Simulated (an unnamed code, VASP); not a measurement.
**Two plane-wave programs on FeGe**

File INCAR:

```
PREC = Accurate ; ENCUT = 520
EDIFF = 1E-6 ; ISMEAR = 0
SIGMA = 0.03 ; LREAL = F
LASPH = T ; NELM = 60
ALGO = Normal ; ISIF = 2
LWAVE = F ; LCHARG = F
GGA = PE ; IBRION = 2
NSW = 45 ; EDIFFG = -0.005
KPAR = 4
```

File KPOINTS:

```
regular mesh
0
Gamma
  10 10 10
```

Contents of POSCAR:

```
FeGe
1.0
    4.7460327292      0.0000000000      0.0000000000
    0.0000000000      4.7460327292      0.0000000000
    0.0000000000      0.0000000000      4.7460327292
Fe Ge
4 4
Direct
    0.1352200000      0.1352200000      0.1352200000
    0.3647800000      0.8647800000      0.6352200000
    0.6352200000      0.3647800000      0.8647800000
    0.8647800000      0.6352200000      0.3647800000
    0.8418600000      0.8418600000      0.8418600000
    0.6581400000      0.1581400000      0.3418600000
    0.3418600000      0.6581400000      0.1581400000
    0.1581400000      0.3418600000      0.6581400000
```

Input for the unnamed code:

```yaml
crystal:
  lattice:
    - [4.7460327292, 0.0, 0.0]
    - [0.0, 4.7460327292, 0.0]
    - [0.0, 0.0, 4.7460327292]
  atoms:
    - { symbol: Fe, position: [0.13522, 0.13522, 0.13522] }
    - { symbol: Fe, position: [0.36478, 0.86478, 0.63522] }
    - { symbol: Fe, position: [0.63522, 0.36478, 0.86478] }
    - { symbol: Fe, position: [0.86478, 0.63522, 0.36478] }
    - { symbol: Ge, position: [0.84186, 0.84186, 0.84186] }
    - { symbol: Ge, position: [0.65814, 0.15814, 0.34186] }
    - { symbol: Ge, position: [0.34186, 0.65814, 0.15814] }
    - { symbol: Ge, position: [0.15814, 0.34186, 0.65814] }
scf:
  occupations: { method: gaussian, width: 0.03 }
output:
  forces: true
  stress: true
  eigenvalues: true
  write_density: true
  write_potential: true
  elf: true
  volumetric_format: npy
hamiltonian:
  xc: pbe
basis:
  ecutwfc: 500
kpoints:
  mp_grid: { grid: [10, 10, 10] }
relax:
  f_tol: 0.005
  max_steps: 25
```

Alike in both runs: task relaxation of the atoms; functional PBE; k mesh 10 × 10 × 10; occupations gaussian, width 0.03 eV; no spin polarisation.

```csv
,VASP,unnamed code
version,VASP 6.6.1,unnamed code
potentials or method,"VASP PAW PBE potentials, release 64 (Fe, Ge_d)","scalar-relativistic, plane waves, PAW"
plane-wave cutoff (eV),520,500
valence electrons in the cell,88,120
```

|  | VASP | unnamed code | unnamed code less VASP |
| --- | --- | --- | --- |
| gap on the k mesh at the Fermi level, each at its own relaxed structure (eV) | 0.10 | 0.11 | +0.003 |

VASP's potentials hold 88 valence electrons a cell and the unnamed code's 120, so a difference there can come from the potentials and not from the codes. The unnamed code's warnings: stress scf threshold loose.

Run times:

- unnamed code: 95 s of wall time on 4 threads of an Arm Neoverse V1, started by `dft run input.yaml --threads 4 --pin off --max-ram 10240MiB --backend cpu --events-out ev --progress --plain --runs-dir out`.

Each time is that of a single run on a shared host, so it is rough. The unnamed code's time covers its whole relaxation, of 4 steps. The unnamed code was a development build.
